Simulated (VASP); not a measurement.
# BeCr (Fm-3m) in VASP: single point with r2SCAN

Aim: the single point of BeCr with r2SCAN.

Program: VASP 6.6.1. These are calculated values, not measurements. Logs are shortened: lines on timing, memory, paths and dates and some standing lists are left out, and cuts for length are marked.

### Step 1. The cell of the first run

Symmetry: Fm-3m, No. 225, cubic system. The conventional cell has a = 4.098 Å, b = 4.098 Å, c = 4.098 Å, α = 90.00°, β = 90.00°, γ = 90.00°. Be (site symmetry m-3m) has 6 Cr at 2.05 Å within 2.7 Å. Cr (site symmetry m-3m) has 6 Be at 2.05 Å within 2.7 Å.

### Step 2. Single point, r2SCAN

POSCAR

```
BeCr
1.0
    0.0000000000      2.0489780000      2.0489780000
    2.0489780000      0.0000000000      2.0489780000
    2.0489780000      2.0489780000      0.0000000000
Be Cr
1 1
Direct
    0.0000000000      0.0000000000      0.0000000000
    0.5000000000      0.5000000000      0.5000000000
```

INCAR.step1

```
SYSTEM = BeCr
  PREC = Accurate
  ENCUT = 660
  ISMEAR = -1
  SIGMA = 0.0548
  LREAL = .False.
  LASPH = .True.
  NELM = 120
  NBANDS = 14
  GGA = PE
  ALGO = Normal
  EDIFF = 1E-5
  LWAVE = .True.
  LCHARG = .False.
  GGA_COMPAT = .False.
```

INCAR.step2

```
SYSTEM = BeCr
  PREC = Accurate
  ENCUT = 660
  EDIFF = 1E-6
  ISMEAR = -1
  SIGMA = 0.0548
  LREAL = .False.
  LASPH = .True.
  NELM = 120
  ALGO = Normal
  ISIF = 2
  LWAVE = .False.
  LCHARG = .True.
  METAGGA = R2SCAN
  LMIXTAU = .True.
  LELF = .True.
  LVHAR = .True.
  NBANDS = 14
  ISTART = 1
  GGA_COMPAT = .False.
```

KPOINTS

```
regular mesh
0
Gamma
  14 14 14
  0 0 0
```

Potentials or basis: VASP PAW PBE potentials, release 64 (Be, Cr_pv).

Run with:

```bash
$ cat potpaw_PBE.64/Be/POTCAR potpaw_PBE.64/Cr_pv/POTCAR > POTCAR
$ cp INCAR.step1 INCAR
$ mpirun -np 1 vasp_std > vasp.out
$ cp INCAR.step2 INCAR
$ mpirun -np 1 vasp_std > vasp.out
```

OUTCAR:

```text
SYSTEM = BeCr
   PREC = Accurate
   ENCUT = 660
   EDIFF = 1E-6
   ISMEAR = -1
   LREAL = .False.
   LASPH = .True.
   NELM = 120
   ISIF = 2
   METAGGA = R2SCAN
   ISTART = 1

 ion  position               nearest neighbor table
   1  0.000  0.000  0.000-   2 2.05   2 2.05   2 2.05   2 2.05   2 2.05   2 2.05
   2  0.500  0.500  0.500-   1 2.05   1 2.05   1 2.05   1 2.05   1 2.05   1 2.05

  LATTYP: Found a face centered cubic cell.
 ALAT       =     4.0979560000

  Lattice vectors:

 A1 = (   0.0000000000,   2.0489780000,   2.0489780000)
 A2 = (   2.0489780000,   0.0000000000,   2.0489780000)
 A3 = (   2.0489780000,   2.0489780000,   0.0000000000)

Analysis of symmetry for initial positions (statically):
=====================================================================
 Subroutine PRICEL returns:
 Original cell was already a primitive cell.

 Routine SETGRP: Setting up the symmetry group for a
 face centered cubic supercell.

 Subroutine GETGRP returns: Found 48 space group operations
 (whereof 48 operations were pure point group operations)
 out of a pool of 48 trial point group operations.

The static configuration has the point symmetry O_h .

Analysis of symmetry for dynamics (positions and initial velocities):
=====================================================================
 Subroutine PRICEL returns:
 Original cell was already a primitive cell.

 Routine SETGRP: Setting up the symmetry group for a
 face centered cubic supercell.

 Subroutine GETGRP returns: Found 48 space group operations
 (whereof 48 operations were pure point group operations)
 out of a pool of 48 trial point group operations.

The dynamic configuration has the point symmetry O_h .

 Subroutine INISYM returns: Found 48 space group operations
 (whereof 48 operations are pure point group operations),
 and found     1 'primitive' translations

----------------------------------------------------------------------------------------

                                     Primitive cell

  volume of cell :      17.2045

  direct lattice vectors                    reciprocal lattice vectors
     0.000000000  2.048978000  2.048978000    -0.244024094  0.244024094  0.244024094
     2.048978000  0.000000000  2.048978000     0.244024094 -0.244024094  0.244024094
     2.048978000  2.048978000  0.000000000     0.244024094  0.244024094 -0.244024094

  length of vectors
     2.897692477  2.897692477  2.897692477     0.422662129  0.422662129  0.422662129

  position of ions in fractional coordinates (direct lattice)
     0.000000000  0.000000000  0.000000000
     0.500000000  0.500000000  0.500000000

  ion indices of the primitive-cell ions
   primitive index   ion index
                 1           1
                 2           2

----------------------------------------------------------------------------------------

 KPOINTS: regular mesh

Automatic generation of k-mesh.
 Grid dimensions read from file:
 generate k-points for:   14   14   14

 Generating k-lattice:

  Cartesian coordinates                     Fractional coordinates (reciprocal lattice)
    -0.017430292  0.017430292  0.017430292     0.071428571  0.000000000  0.000000000
     0.017430292 -0.017430292  0.017430292     0.000000000  0.071428571  0.000000000
     0.017430292  0.017430292 -0.017430292     0.000000000  0.000000000  0.071428571

  Length of vectors
     0.030190152  0.030190152  0.030190152

  Shift w.r.t. Gamma in fractional coordinates (k-lattice)
     0.000000000  0.000000000  0.000000000

 Subroutine IBZKPT returns following result:
 ===========================================

 Found    104 irreducible k-points:

 Following reciprocal coordinates:
            Coordinates               Weight
  0.000000  0.000000  0.000000      1.000000
  0.071429  0.000000  0.000000      8.000000
  0.142857  0.000000  0.000000      8.000000
  0.214286  0.000000  0.000000      8.000000
  0.285714  0.000000  0.000000      8.000000
  0.357143  0.000000  0.000000      8.000000
[... 16 lines left out ...]
  0.214286  0.142857  0.000000     24.000000
  0.285714  0.142857  0.000000     24.000000
 [... further k-points ...]
   k-points           NKPTS =    104   k-points in BZ     NKDIM =    104   number of bands    NBANDS=     14
   number of dos      NEDOS =    301   number of ions     NIONS =      2
   total plane-waves  NPLWV =  13824
   dimension x,y,z NGX =    24 NGY =   24 NGZ =   24
   dimension x,y,z NGXF=    48 NGYF=   48 NGZF=   48
   ions per type =               1   1
   NGX,Y,Z   is equivalent  to a cutoff of  13.77, 13.77, 13.77 a.u.
   NGXF,Y,Z  is equivalent  to a cutoff of  27.54, 27.54, 27.54 a.u.
 SYSTEM =  BeCr
   PREC   = accura    normal or accurate (medium, high low for compatibility)
   ISTART =      1    job   : 0-new  1-cont  2-samecut
   ICHARG =      0    charge: 1-file 2-atom 10-const
   ISPIN  =      1    spin polarized calculation?
   LNONCOLLINEAR =      F non collinear calculations
   LSORBIT =      F    spin-orbit coupling
   LASPH  =      T    aspherical Exc in radial PAW
   ENCUT  =  660.0 eV  48.51 Ry    6.96 a.u.   6.07  6.07  6.07*2*pi/ulx,y,z
   NELM   =    120;   NELMIN=  2; NELMDL=  0     # of ELM steps
   EDIFF  = 0.1E-05   stopping-criterion for ELM
   LREAL  =      F    real-space projection
   EDIFFG = 0.1E-04   stopping-criterion for IOM
   NSW    =      0    number of steps for IOM
   IBRION =     -1    ionic relax: 0-MD 1-quasi-New 2-CG
   NFREE  =      0    steps in history (QN), initial steepest desc. (CG)
   ISIF   =      2    stress and relaxation
   ISYM   =      2    0-nonsym 1-usesym 2-fastsym
   POTIM  = 0.5000    time-step for ionic-motion
   TEBEG  =    0.0;   TEEND  =   0.0 temperature during run
   PSTRESS=    0.0 pullay stress
   NELECT =      14.0000    total number of electrons
   NUPDOWN=      -1.0000    fix difference up-down
   EMIN   =  10.00;   EMAX   =-10.00  energy-range for DOS
   EFERMI =   0.00;   METHOD = LEGACY
   ISMEAR =    -1;   SIGMA  =   0.05  broadening in eV -4-tet -1-fermi 0-gaus
   EFERMI_NEDOS =   21; number of points for ismear=-14 and -15
   IALGO  =     38    algorithm
   IMIX   =      4    mixing-type and parameters
     AMIX     =   0.40;   BMIX     =  1.00
     AMIX_MAG =   1.60;   BMIX_MAG =  1.00
  volume/ion in A,a.u.               =       8.60        58.05
  Fermi-wavevector in a.u.,A,eV,Ry     =   1.528399  2.888256 31.783277  2.336005
  Thomas-Fermi vector in A             =   2.636163
   LORBIT       =      0    0 simple, 1 ext, 2 COOP (PROOUT), +10 PAW based schemes
   METAGGA = R2SCAN    functional components
   LHFCALC =     F    Hartree Fock is set to
   AEXX    =    0.0000 exact exchange contribution
   IVDW    =     0    specifies the selected vdW correction
   LEPSILON=     F    determine dielectric tensor
   LRPA    =     F    only Hartree local field effects (RPA)
 non-spin polarized calculation
  energy-cutoff  :      660.00
  volume of cell :       17.20
 maximum number of plane-waves:       674
   NGX = 13   NGY = 13   NGZ = 13

 number of electron      14.0000004 magnetization

 Free energy of the ion-electron system (eV)
  ---------------------------------------------------
  ext. energy  EPLUGINS =         0.00000000
  ---------------------------------------------------
  free energy    TOTEN  =       -17.65893337 eV

  energy without entropy =      -17.65100938  energy(sigma->0) =      -17.65497137

 E-fermi :   9.9175     XC(G=0): -14.1225

 val. band max:        9.9156689442   @ k =  -0.1429   0.1429   0.0000
 cond. band min:       9.9271613054   @ k =   0.2143   0.0714   0.0000
 fundamental gap:      0.0114923612
 Fermi energy:         9.9174655528

 k-point     1 :       0.0000    0.0000    0.0000
  band No.  band energies     occupation
      1     -34.2097      2.00000
      2     -34.2097      2.00000
      3     -34.2096      2.00000
      4       0.3306      2.00000
      5       9.3867      1.99988
      6       9.3867      1.99988
      7       9.3867      1.99988
      8       9.9646      0.59461
      9       9.9646      0.59456
     10      14.2656      0.00000
     11      19.5821      0.00000
     12      19.5821      0.00000
     13      19.5821      0.00000
     14      25.8059      0.00000

 k-point     2 :       0.0714    0.0000    0.0000
  band No.  band energies     occupation
      1     -34.2249      2.00000
      2     -34.2116      2.00000
      3     -34.2116      2.00000
      4       0.4713      2.00000
      5       9.2539      1.99999
      6       9.4173      1.99978
      7       9.4173      1.99978
      8       9.8781      1.34434
      9       9.8781      1.34429
     10      14.2649      0.00000
     11      19.3998      0.00000
     12      19.7929      0.00000
     13      19.7929      0.00000
     14      25.6880      0.00000

 k-point     3 :       0.1429    0.0000    0.0000
  band No.  band energies     occupation
      1     -34.2673      2.00000
      2     -34.2169      2.00000
      3     -34.2169      2.00000
      4       0.8812      2.00000
      5       8.8977      2.00000
      6       9.2786      1.99998
      7       9.2786      1.99998
      8       9.8936      1.21462
      9       9.8936      1.21444
     10      14.2629      0.00000
     11      18.8365      0.00000
     12      20.3569      0.00000
     13      20.3569      0.00000
     14      25.4350      0.00000
[... 324 lines left out ...]
 k-point    23 :       0.2143    0.1429    0.0000
  band No.  band energies     occupation
      1     -34.3033      2.00000
      2     -34.2418      2.00000
      3     -34.2386      2.00000
      4       1.5590      2.00000
      5       8.4810      2.00000
      6       8.5612      2.00000
      7       9.5060      1.99890
      8       9.7896      1.82325
      9      10.3214      0.00126
     10      14.2602      0.00000
     11      18.6368      0.00000
     12      19.1204      0.00000
     13      21.7427      0.00000
     14      25.2583      0.00000

 k-point    24 :       0.2857    0.1429    0.0000
  band No.  band energies     occupation
      1     -34.3590      2.00000
      2     -34.2520      2.00000
      3     -34.2473      2.00000
      4       2.2539      2.00000
      5       7.9901      2.00000
      6       8.1817      2.00000
      7       9.1714      2.00000
      8      10.1812      0.01613
      9      10.7112      0.00000
     10      14.2545      0.00000
     11      17.5693      0.00000
     12      19.2929      0.00000
     13      22.3822      0.00000
     14      25.3211      0.00000

 [... further k-points ...]

------------------------ aborting loop because EDIFF is reached ----------------------------------------

  FORCE on cell =-STRESS in cart. coord.  units (eV):
  Direction    XX          YY          ZZ          XY          YZ          ZX
  --------------------------------------------------------------------------------------
  -------------------------------------------------------------------------------------
  Total        4.1224811      4.1224811      4.1224811      0.0000000     -0.0000000     -0.0000000
  in kB      383.9081866    383.9081866    383.9081866      0.0000000     -0.0000000     -0.0000000
  external PRESSURE =     383.9081866 kB  Pullay stress =       0.0000000 kB

 VOLUME and BASIS-vectors are now :
 -----------------------------------------------------------------------------
  energy-cutoff  :      660.00
  volume of cell :       17.20
      direct lattice vectors                 reciprocal lattice vectors
     0.000000000  2.048978000  2.048978000    -0.244024094  0.244024094  0.244024094
     2.048978000  0.000000000  2.048978000     0.244024094 -0.244024094  0.244024094
     2.048978000  2.048978000  0.000000000     0.244024094  0.244024094 -0.244024094

 POSITION                                       TOTAL-FORCE (eV/Angst)
 -----------------------------------------------------------------------------------
      0.00000      0.00000      0.00000         0.000000     -0.000000     -0.000000
      2.04898      2.04898      2.04898        -0.000000      0.000000      0.000000
 -----------------------------------------------------------------------------------
    total drift:                               -0.000000     -0.000000      0.000000

  FREE ENERGIE OF THE ION-ELECTRON SYSTEM (eV)
  ---------------------------------------------------
  free  energy   TOTEN  =       -17.6589333680 eV

  energy  without entropy=      -17.6510093761  energy(sigma->0) =      -17.65497137
```

Run time: 1.7 min. Hardware: 1 thread of Intel Xeon 8481C, shared host; peak memory 0.17 GiB.

Results:

```
Free energy            : -17.6589 eV
Pressure               : 38.4 GPa
Band gap on the k mesh : zero (bands 7 and 8 overlap by 1.32 eV)
```

Caveat: the cell stands under pressure; the PAW data sets were made with another functional, which shifts forces and pressure a little; the run has no spin polarisation.
